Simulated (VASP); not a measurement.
# Tl (P6_3/mmc) in VASP: single point with PBE

Aim: the single point of Tl with PBE.

Everything below comes from runs of VASP 6.6.1. Logs are shortened: lines on timing, memory, paths and dates and some standing lists are left out, and cuts for length are marked.

**1. The cell of the first run**

It takes space group P6_3/mmc (No. 194, hexagonal). The conventional cell has a = 3.590 Å, b = 3.590 Å, c = 5.642 Å, α = 90.00°, β = 90.00°, γ = 120.00°. Tl (site symmetry -6m2) has 12 Tl at 3.50 to 3.59 Å within 4.6 Å.

**2. Single point, PBE**

Input file INCAR:

```
PREC = Accurate
ENCUT = 500
EDIFF = 1E-6
ISMEAR = -1
SIGMA = 0.1
LREAL = False
LASPH = True
NELM = 120
ALGO = Normal
ISIF = 2
LWAVE = False
LCHARG = True
GGA = PE
LELF = True
LVHAR = True
NBANDS = 20
GGA_COMPAT = False
```

Input file KPOINTS:

```
Automatic mesh
0
Gamma
  5 5 3
```

Input file POSCAR:

```
Tl
1.0
    3.5902820728      0.0000000000      0.0000000000
   -1.7951410364      3.1092754818      0.0000000000
    0.0000000000      0.0000000000      5.6419405698
Tl
2
Direct
    0.3333333333      0.6666666667      0.2500000000
    0.6666666667      0.3333333333      0.7500000000
```

Potentials or basis: VASP PAW PBE potentials, release 64 (Tl_d).

Run with:

```bash
$ cat potpaw_PBE.64/Tl_d/POTCAR > POTCAR
$ mpirun -np 1 vasp_std > vasp.out
```

OUTCAR:

```text
PREC = Accurate
   ENCUT = 500
   EDIFF = 1E-6
   ISMEAR = -1
   LREAL = False
   LASPH = True
   NELM = 120
   ISIF = 2
   GGA = PE

 ion  position               nearest neighbor table
   1  0.333  0.667  0.250-   2 3.50   2 3.50   2 3.50   2 3.50   2 3.50   2 3.50
   2  0.667  0.333  0.750-   1 3.50   1 3.50   1 3.50   1 3.50   1 3.50   1 3.50

  LATTYP: Found a hexagonal cell.
 ALAT       =     3.5902820728
 C/A-ratio  =     1.5714477179

  Lattice vectors:

 A1 = (   3.5902820728,   0.0000000000,   0.0000000000)
 A2 = (  -1.7951410364,   3.1092754818,   0.0000000000)
 A3 = (   0.0000000000,   0.0000000000,   5.6419405698)

Analysis of symmetry for initial positions (statically):
=====================================================================
 Subroutine PRICEL returns:
 Original cell was already a primitive cell.

 Routine SETGRP: Setting up the symmetry group for a
 hexagonal supercell.

 Subroutine GETGRP returns: Found 24 space group operations
 (whereof 12 operations were pure point group operations)
 out of a pool of 24 trial point group operations.

The static configuration has the point symmetry D_3d.
 The point group associated with its full space group is D_6h.

Analysis of symmetry for dynamics (positions and initial velocities):
=====================================================================
 Subroutine PRICEL returns:
 Original cell was already a primitive cell.

 Routine SETGRP: Setting up the symmetry group for a
 hexagonal supercell.

 Subroutine GETGRP returns: Found 24 space group operations
 (whereof 12 operations were pure point group operations)
 out of a pool of 24 trial point group operations.

The dynamic configuration has the point symmetry D_3d.
 The point group associated with its full space group is D_6h.

 Subroutine INISYM returns: Found 24 space group operations
 (whereof 12 operations are pure point group operations),
 and found     1 'primitive' translations

----------------------------------------------------------------------------------------

                                     Primitive cell

  volume of cell :      62.9820

  direct lattice vectors                    reciprocal lattice vectors
     3.590282073  0.000000000  0.000000000     0.278529647  0.160809167  0.000000000
    -1.795141036  3.109275482  0.000000000     0.000000000  0.321618334  0.000000000
     0.000000000  0.000000000  5.641940570     0.000000000  0.000000000  0.177243980

  length of vectors
     3.590282073  3.590282073  5.641940570     0.321618334  0.321618334  0.177243980

  position of ions in fractional coordinates (direct lattice)
     0.333333333  0.666666667  0.250000000
     0.666666667  0.333333333  0.750000000

  ion indices of the primitive-cell ions
   primitive index   ion index
                 1           1
                 2           2

----------------------------------------------------------------------------------------

 KPOINTS: Automatic mesh

Automatic generation of k-mesh.
 Grid dimensions read from file:
 generate k-points for:    5    5    3

 Generating k-lattice:

  Cartesian coordinates                     Fractional coordinates (reciprocal lattice)
     0.055705929  0.032161833  0.000000000     0.200000000  0.000000000  0.000000000
     0.000000000  0.064323667  0.000000000     0.000000000  0.200000000  0.000000000
     0.000000000  0.000000000  0.059081327     0.000000000  0.000000000  0.333333333

  Length of vectors
     0.064323667  0.064323667  0.059081327

  Shift w.r.t. Gamma in fractional coordinates (k-lattice)
     0.000000000  0.000000000  0.000000000

 Subroutine IBZKPT returns following result:
 ===========================================

 Found     10 irreducible k-points:

 Following reciprocal coordinates:
            Coordinates               Weight
  0.000000  0.000000  0.000000      1.000000
  0.200000  0.000000  0.000000      6.000000
  0.400000  0.000000  0.000000      6.000000
  0.200000  0.200000  0.000000      6.000000
  0.400000  0.200000  0.000000      6.000000
  0.000000  0.000000  0.333333      2.000000
  0.200000  0.000000  0.333333     12.000000
  0.400000  0.000000  0.333333     12.000000
  0.200000  0.200000  0.333333     12.000000
  0.400000  0.200000  0.333333     12.000000
   k-points           NKPTS =     10   k-points in BZ     NKDIM =     10   number of bands    NBANDS=     20
   number of dos      NEDOS =    301   number of ions     NIONS =      2
   total plane-waves  NPLWV =  32928
   dimension x,y,z NGX =    28 NGY =   28 NGZ =   42
   dimension x,y,z NGXF=    56 NGYF=   56 NGZF=   84
   ions per type =               2
   NGX,Y,Z   is equivalent  to a cutoff of  12.97, 12.97, 12.38 a.u.
   NGXF,Y,Z  is equivalent  to a cutoff of  25.93, 25.93, 24.75 a.u.
 SYSTEM =  unknown system
   PREC   = accura    normal or accurate (medium, high low for compatibility)
   ISTART =      0    job   : 0-new  1-cont  2-samecut
   ICHARG =      2    charge: 1-file 2-atom 10-const
   ISPIN  =      1    spin polarized calculation?
   LNONCOLLINEAR =      F non collinear calculations
   LSORBIT =      F    spin-orbit coupling
   LASPH  =      T    aspherical Exc in radial PAW
   ENCUT  =  500.0 eV  36.75 Ry    6.06 a.u.   6.55  6.55 10.29*2*pi/ulx,y,z
   NELM   =    120;   NELMIN=  2; NELMDL= -5     # of ELM steps
   EDIFF  = 0.1E-05   stopping-criterion for ELM
   LREAL  =      F    real-space projection
   EDIFFG = 0.1E-04   stopping-criterion for IOM
   NSW    =      0    number of steps for IOM
   IBRION =     -1    ionic relax: 0-MD 1-quasi-New 2-CG
   NFREE  =      0    steps in history (QN), initial steepest desc. (CG)
   ISIF   =      2    stress and relaxation
   ISYM   =      2    0-nonsym 1-usesym 2-fastsym
   POTIM  = 0.5000    time-step for ionic-motion
   TEBEG  =    0.0;   TEEND  =   0.0 temperature during run
   PSTRESS=    0.0 pullay stress
   NELECT =      26.0000    total number of electrons
   NUPDOWN=      -1.0000    fix difference up-down
   EMIN   =  10.00;   EMAX   =-10.00  energy-range for DOS
   EFERMI =   0.00;   METHOD = LEGACY
   ISMEAR =    -1;   SIGMA  =   0.10  broadening in eV -4-tet -1-fermi 0-gaus
   EFERMI_NEDOS =   21; number of points for ismear=-14 and -15
   IALGO  =     38    algorithm
   IMIX   =      4    mixing-type and parameters
     AMIX     =   0.40;   BMIX     =  1.00
     AMIX_MAG =   1.60;   BMIX_MAG =  1.00
  volume/ion in A,a.u.               =      31.49       212.51
  Fermi-wavevector in a.u.,A,eV,Ry     =   1.218972  2.303524 20.216810  1.485894
  Thomas-Fermi vector in A             =   2.354240
   LORBIT       =      0    0 simple, 1 ext, 2 COOP (PROOUT), +10 PAW based schemes
   GGA     = PE    functional components
   LHFCALC =     F    Hartree Fock is set to
   AEXX    =    0.0000 exact exchange contribution
   IVDW    =     0    specifies the selected vdW correction
   LEPSILON=     F    determine dielectric tensor
   LRPA    =     F    only Hartree local field effects (RPA)
 non-spin polarized calculation
  energy-cutoff  :      500.00
  volume of cell :       62.98
 maximum number of plane-waves:      1622
 NGX is ok and might be reduce to    28

 number of electron      26.0000008 magnetization

 Free energy of the ion-electron system (eV)
  ---------------------------------------------------
  ext. energy  EPLUGINS =         0.00000000
  ---------------------------------------------------
  free energy    TOTEN  =        -4.45068749 eV

  energy without entropy =       -4.40497131  energy(sigma->0) =       -4.42782940

 E-fermi :   5.7398     XC(G=0):  -9.7157

 val. band max:        5.6063780663   @ k =   0.4000   0.0000   0.3333
 cond. band min:       5.7703943383   @ k =   0.2000   0.2000   0.3333
 fundamental gap:      0.1640162720
 Fermi energy:         5.7398052474

 k-point     1 :       0.0000    0.0000    0.0000
  band No.  band energies     occupation
      1      -6.0173      2.00000
      2      -5.8539      2.00000
      3      -5.8371      2.00000
      4      -5.8371      2.00000
      5      -5.7947      2.00000
      6      -5.7947      2.00000
[... 12 lines left out ...]
     19      15.6561      0.00000
     20      15.9785      0.00000

 k-point     2 :       0.2000    0.0000    0.0000
  band No.  band energies     occupation
      1      -6.0015      2.00000
      2      -5.8779      2.00000
      3      -5.8460      2.00000
      4      -5.8283      2.00000
      5      -5.8022      2.00000
      6      -5.7235      2.00000
[... 12 lines left out ...]
     19      14.7767      0.00000
     20      16.6437      0.00000

 k-point     3 :       0.4000    0.0000    0.0000
  band No.  band energies     occupation
      1      -6.1027      2.00000
      2      -5.9853      2.00000
      3      -5.9075      2.00000
      4      -5.8981      2.00000
      5      -5.7197      2.00000
      6      -5.6883      2.00000
[... 12 lines left out ...]
     19      13.4399      0.00000
     20      15.2322      0.00000

 k-point     4 :       0.2000    0.2000    0.0000
  band No.  band energies     occupation
      1      -5.9686      2.00000
      2      -5.9423      2.00000
      3      -5.9399      2.00000
      4      -5.8628      2.00000
      5      -5.7213      2.00000
      6      -5.6723      2.00000
[... 12 lines left out ...]
     19      13.8256      0.00000
     20      16.9022      0.00000

 k-point     5 :       0.4000    0.2000    0.0000
  band No.  band energies     occupation
      1      -6.0514      2.00000
      2      -5.9893      2.00000
      3      -5.8547      2.00000
      4      -5.8464      2.00000
      5      -5.7374      2.00000
      6      -5.6800      2.00000
[... 12 lines left out ...]
     19      12.8186      0.00000
     20      16.7486      0.00000

 k-point     6 :       0.0000    0.0000    0.3333
  band No.  band energies     occupation
      1      -5.9631      2.00000
      2      -5.8824      2.00000
      3      -5.8824      2.00000
      4      -5.8759      2.00000
      5      -5.8416      2.00000
      6      -5.8416      2.00000
[... 12 lines left out ...]
     19      15.7143      0.00000
     20      15.7419      0.00000

 k-point     7 :       0.2000    0.0000    0.3333
  band No.  band energies     occupation
      1      -5.9777      2.00000
      2      -5.9098      2.00000
      3      -5.8719      2.00000
      4      -5.8215      2.00000
      5      -5.8133      2.00000
      6      -5.7371      2.00000
[... 12 lines left out ...]
     19      14.2700      0.00000
     20      15.2970      0.00000

 k-point     8 :       0.4000    0.0000    0.3333
  band No.  band energies     occupation
      1      -6.0596      2.00000
      2      -6.0185      2.00000
      3      -5.9357      2.00000
      4      -5.8738      2.00000
      5      -5.7998      2.00000
      6      -5.5970      2.00000
[... 12 lines left out ...]
     19      13.6300      0.00000
     20      14.2064      0.00000

 k-point     9 :       0.2000    0.2000    0.3333
  band No.  band energies     occupation
      1      -5.9881      2.00000
      2      -5.9595      2.00000
      3      -5.8823      2.00000
      4      -5.8176      2.00000
      5      -5.7753      2.00000
      6      -5.7045      2.00000
[... 12 lines left out ...]
     19      16.0975      0.00000
     20      16.4074      0.00000

 k-point    10 :       0.4000    0.2000    0.3333
  band No.  band energies     occupation
      1      -6.0174      2.00000
      2      -5.9707      2.00000
      3      -5.8790      2.00000
      4      -5.8627      2.00000
      5      -5.7989      2.00000
      6      -5.6139      2.00000
[... 12 lines left out ...]
     19      15.0683      0.00000
     20      17.0668      0.00000

------------------------ aborting loop because EDIFF is reached ----------------------------------------

  FORCE on cell =-STRESS in cart. coord.  units (eV):
  Direction    XX          YY          ZZ          XY          YZ          ZX
  --------------------------------------------------------------------------------------
  -------------------------------------------------------------------------------------
  Total       -0.1052856     -0.1052856      0.2399570      0.0000000      0.0000000      0.0000000
  in kB       -2.6783241     -2.6783241      6.1041863      0.0000000      0.0000000      0.0000000
  external PRESSURE =       0.2491794 kB  Pullay stress =       0.0000000 kB

 VOLUME and BASIS-vectors are now :
 -----------------------------------------------------------------------------
  energy-cutoff  :      500.00
  volume of cell :       62.98
      direct lattice vectors                 reciprocal lattice vectors
     3.590282073  0.000000000  0.000000000     0.278529647  0.160809167  0.000000000
    -1.795141036  3.109275482  0.000000000     0.000000000  0.321618334  0.000000000
     0.000000000  0.000000000  5.641940570     0.000000000  0.000000000  0.177243980

 POSITION                                       TOTAL-FORCE (eV/Angst)
 -----------------------------------------------------------------------------------
     -0.00000      2.07285      1.41049        -0.000000      0.000000      0.000000
      1.79514      1.03643      4.23146         0.000000     -0.000000      0.000000
 -----------------------------------------------------------------------------------
    total drift:                               -0.000000      0.000000      0.000000

  FREE ENERGIE OF THE ION-ELECTRON SYSTEM (eV)
  ---------------------------------------------------
  free  energy   TOTEN  =        -4.4506874866 eV

  energy  without entropy=       -4.4049713071  energy(sigma->0) =       -4.42782940
```

It took 13 s on 1 thread of Intel Xeon (Emerald Rapids), shared host; peak memory 0.17 GiB.

What came out:

```
Free energy            : -4.4507 eV
Pressure               : 0.0 GPa
Band gap on the k mesh : zero (bands 13 and 14 overlap by 1.77 eV)
```

Caveat: the k points lie up to 0.40 Å⁻¹ apart, too coarse for converged energies and pressures of a metal; spin-orbit coupling is left out, which moves the levels of the heavy elements.

The gap in the log of VASP goes by the Fermi energy; the results here count the filled bands.